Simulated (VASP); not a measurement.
# CaSe (Fm-3m) in VASP: single point with HSE06

Aim: the single point of CaSe with HSE06.

Program: VASP 6.6.1. These are calculated values, not measurements. Logs are shortened: lines on timing, memory, paths and dates and some standing lists are left out, and cuts for length are marked.

**1. The cell of the first run**

The structure is cubic, space group Fm-3m (No. 225). Conventional cell: a = 5.935 Å, b = 5.935 Å, c = 5.935 Å, α = 90.00°, β = 90.00°, γ = 90.00°. Ca (site symmetry m-3m) has 6 Se at 2.97 Å within 3.9 Å. Se (site symmetry m-3m) has 6 Ca at 2.97 Å within 3.9 Å.

**2. Single point, HSE06, non-collinear spin, zero start, spin-orbit coupling**

POSCAR reads:

```
CaSe
1.0
    0.0000000000      2.9675306062      2.9675306062
    2.9675306062      0.0000000000      2.9675306062
    2.9675306062      2.9675306062      0.0000000000
Ca Se
1 1
Direct
    0.0000000000      0.0000000000      0.0000000000
    0.5000000000      0.5000000000      0.5000000000
```

INCAR.step1 reads:

```
SYSTEM = CaSe
ALGO = Normal ; EDIFF = 1E-5
ENCUT = 400 ; GGA = PE
GGA_COMPAT = .FALSE. ; ISIF = 2
ISMEAR = 0 ; LASPH = .TRUE.
LCHARG = .FALSE. ; LORBIT = 11
LORBMOM = .TRUE. ; LREAL = .FALSE.
LSORBIT = .TRUE. ; LWAVE = .TRUE.
MAGMOM = 0 0 0 0 0 0 ; NBANDS = 28
NELM = 200 ; PREC = Accurate
SIGMA = 0.01
```

INCAR.step2 reads:

```
SYSTEM = CaSe
ALGO = Normal ; EDIFF = 1E-6
ENCUT = 400 ; GGA = PE
GGA_COMPAT = .FALSE. ; HFSCREEN = 0.2079
ISIF = 2 ; ISMEAR = 0
ISTART = 1 ; LASPH = .TRUE.
LCHARG = .FALSE. ; LHFCALC = .TRUE.
LORBIT = 11 ; LORBMOM = .TRUE.
LREAL = .FALSE. ; LSORBIT = .TRUE.
LWAVE = .FALSE. ; MAGMOM = 0 0 0 0 0 0
NBANDS = 28 ; NELM = 200
PREC = Accurate ; PRECFOCK = Normal
SIGMA = 0.01
```

KPOINTS reads:

```
k-points
0
G
  4 4 4
  0 0 0
```

Potentials or basis: VASP PAW PBE potentials, release 64 (Ca_sv, Se).

Launch:

```bash
> cat potpaw_PBE.64/Ca_sv/POTCAR potpaw_PBE.64/Se/POTCAR > POTCAR
> cp INCAR.step1 INCAR
> mpirun -np 1 vasp_ncl > vasp.out
> cp INCAR.step2 INCAR
> mpirun -np 1 vasp_ncl > vasp.out
```

OUTCAR:

```text
SYSTEM = CaSe
   EDIFF = 1E-6
   ENCUT = 400
   GGA = PE
   HFSCREEN = 0.2079
   ISIF = 2
   ISMEAR = 0
   ISTART = 1
   LASPH = .TRUE.
   LHFCALC = .TRUE.
   LORBIT = 11
   LREAL = .FALSE.
   LSORBIT = .TRUE.
   NELM = 200
   PREC = Accurate
   PRECFOCK = Normal

 ion  position               nearest neighbor table
   1  0.000  0.000  0.000-   2 2.97   2 2.97   2 2.97   2 2.97   2 2.97   2 2.97
   2  0.500  0.500  0.500-   1 2.97   1 2.97   1 2.97   1 2.97   1 2.97   1 2.97

  LATTYP: Found a face centered cubic cell.
 ALAT       =     5.9350612124

  Lattice vectors:

 A1 = (   0.0000000000,   2.9675306062,   2.9675306062)
 A2 = (   2.9675306062,   0.0000000000,   2.9675306062)
 A3 = (   2.9675306062,   2.9675306062,   0.0000000000)

Analysis of symmetry for initial positions (statically):
=====================================================================
 Subroutine PRICEL returns:
 Original cell was already a primitive cell.

 Routine SETGRP: Setting up the symmetry group for a
 face centered cubic supercell.

 Subroutine GETGRP returns: Found 48 space group operations
 (whereof 48 operations were pure point group operations)
 out of a pool of 48 trial point group operations.

The static configuration has the point symmetry O_h .

Analysis of symmetry for dynamics (positions and initial velocities):
=====================================================================
 Subroutine PRICEL returns:
 Original cell was already a primitive cell.

 Routine SETGRP: Setting up the symmetry group for a
 face centered cubic supercell.

 Subroutine GETGRP returns: Found 48 space group operations
 (whereof 48 operations were pure point group operations)
 out of a pool of 48 trial point group operations.

The dynamic configuration has the point symmetry O_h .

Analysis of structural, dynamic, and magnetic symmetry:
=====================================================================
 Subroutine PRICEL returns:
 Original cell was already a primitive cell.

 Routine SETGRP: Setting up the symmetry group for a
 face centered cubic supercell.

 Subroutine GETGRP returns: Found 48 space group operations
 (whereof 48 operations were pure point group operations)
 out of a pool of 48 trial point group operations.

The overall configuration has the point symmetry O_h .

 Subroutine INISYM returns: Found 48 space group operations
 (whereof 48 operations are pure point group operations),
[... 412 lines left out ...]
      0.00000      0.00000      0.00000         0.000000     -0.000000     -0.000000
      2.96753      2.96753      2.96753        -0.000000      0.000000      0.000000
 -----------------------------------------------------------------------------------
    total drift:                               -0.000000     -0.000000     -0.000000

  FREE ENERGIE OF THE ION-ELECTRON SYSTEM (eV)
  ---------------------------------------------------
  free  energy   TOTEN  =       -10.6947430439 eV

  energy  without entropy=      -10.6947430439  energy(sigma->0) =      -10.69474304

 orbital moment (x)

 # of ion     p       d       tot
 ----------------------------------------
  1         0.000  -0.000   0.000
  2         0.000  -0.000  -0.000
 ----------------------------------------
            0.000  -0.000   0.000

 orbital moment (y)

 # of ion     p       d       tot
 ----------------------------------------
  1         0.000  -0.000   0.000
  2         0.000  -0.000  -0.000
 ----------------------------------------
            0.000  -0.000   0.000

 orbital moment (z)

 # of ion     p       d       tot
 ----------------------------------------
  1         0.000  -0.000   0.000
  2         0.000  -0.000   0.000
 ----------------------------------------
            0.000  -0.000   0.000

 Spin-Orbit-Coupling matrix elements

 Ion:    1  E_soc:     -0.0058598
 l=   1
     0.0000000    -0.0009688    -0.0009688
    -0.0009688     0.0000000    -0.0009688
    -0.0009688    -0.0009688     0.0000000
 l=   2
     0.0000000     0.0000008     0.0000000     0.0000008    -0.0000087
     0.0000008     0.0000000    -0.0000065     0.0000008    -0.0000022
     0.0000000    -0.0000065     0.0000000    -0.0000065     0.0000000
     0.0000008     0.0000008    -0.0000065     0.0000000    -0.0000022
    -0.0000087    -0.0000022     0.0000000    -0.0000022     0.0000000
 l=   3
     0.0000000     0.0000000     0.0000000     0.0000000     0.0000000     0.0000000     0.0000000
     0.0000000     0.0000000     0.0000000     0.0000000     0.0000000     0.0000000     0.0000000
     0.0000000     0.0000000     0.0000000     0.0000000     0.0000000     0.0000000     0.0000000
     0.0000000     0.0000000     0.0000000     0.0000000     0.0000000     0.0000000     0.0000000
     0.0000000     0.0000000     0.0000000     0.0000000     0.0000000     0.0000000     0.0000000
     0.0000000     0.0000000     0.0000000     0.0000000     0.0000000     0.0000000     0.0000000
     0.0000000     0.0000000     0.0000000     0.0000000     0.0000000     0.0000000     0.0000000

 Ion:    2  E_soc:     -0.0338604
 l=   1
     0.0000000    -0.0056430    -0.0056430
    -0.0056430     0.0000000    -0.0056430
    -0.0056430    -0.0056430     0.0000000
 l=   2
     0.0000000    -0.0000003     0.0000000    -0.0000003    -0.0000000
    -0.0000003     0.0000000    -0.0000000    -0.0000003    -0.0000000
     0.0000000    -0.0000000     0.0000000    -0.0000000     0.0000000
    -0.0000003    -0.0000003    -0.0000000     0.0000000    -0.0000000
    -0.0000000    -0.0000000     0.0000000    -0.0000000     0.0000000
 l=   3
     0.0000000     0.0000000     0.0000000     0.0000000     0.0000000     0.0000000     0.0000000
     0.0000000     0.0000000     0.0000000     0.0000000     0.0000000     0.0000000     0.0000000
     0.0000000     0.0000000     0.0000000     0.0000000     0.0000000     0.0000000     0.0000000
     0.0000000     0.0000000     0.0000000     0.0000000     0.0000000     0.0000000     0.0000000
     0.0000000     0.0000000     0.0000000     0.0000000     0.0000000     0.0000000     0.0000000
     0.0000000     0.0000000     0.0000000     0.0000000     0.0000000     0.0000000     0.0000000
     0.0000000     0.0000000     0.0000000     0.0000000     0.0000000     0.0000000     0.0000000

 total charge

# of ion       s       p       d       tot
------------------------------------------
    1        2.028   5.857   0.197   8.082
    2        1.439   2.552   0.004   3.994
--------------------------------------------------
tot          3.467   8.409   0.201  12.077

 magnetization (x)

# of ion       s       p       d       tot
------------------------------------------
    1       -0.000  -0.000  -0.000  -0.000
    2       -0.000  -0.000  -0.000  -0.000
--------------------------------------------------
tot         -0.000  -0.000  -0.000  -0.000

 magnetization (y)

# of ion       s       p       d       tot
------------------------------------------
    1       -0.000  -0.000   0.000  -0.000
    2       -0.000   0.000   0.000   0.000
--------------------------------------------------
tot         -0.000   0.000   0.000   0.000

 magnetization (z)

# of ion       s       p       d       tot
------------------------------------------
    1        0.000  -0.000   0.000   0.000
    2       -0.000  -0.000   0.000  -0.000
--------------------------------------------------
tot          0.000  -0.000   0.000   0.000
```

Run time: 24 min. Hardware: 1 thread of Intel Xeon Platinum 8259CL at 2.50GHz (Skylake/Cascade Lake), shared host; peak memory 0.36 GiB.

What came out:

* Free energy: -10.6947 eV
* Pressure: 0.3 GPa
* Net moment: 0.00 μB per cell
* Valence electrons inside the program's atomic spheres: Ca 8.08; Se 3.99

Moments on the atoms (μB; x, y, z):
```
Ca  0.00 0.00 0.00
Se  0.00 0.00 0.00
```

Caveat: the k points lie up to 0.46 Å⁻¹ apart; the PAW data sets were made with another functional, which shifts forces and pressure a little.
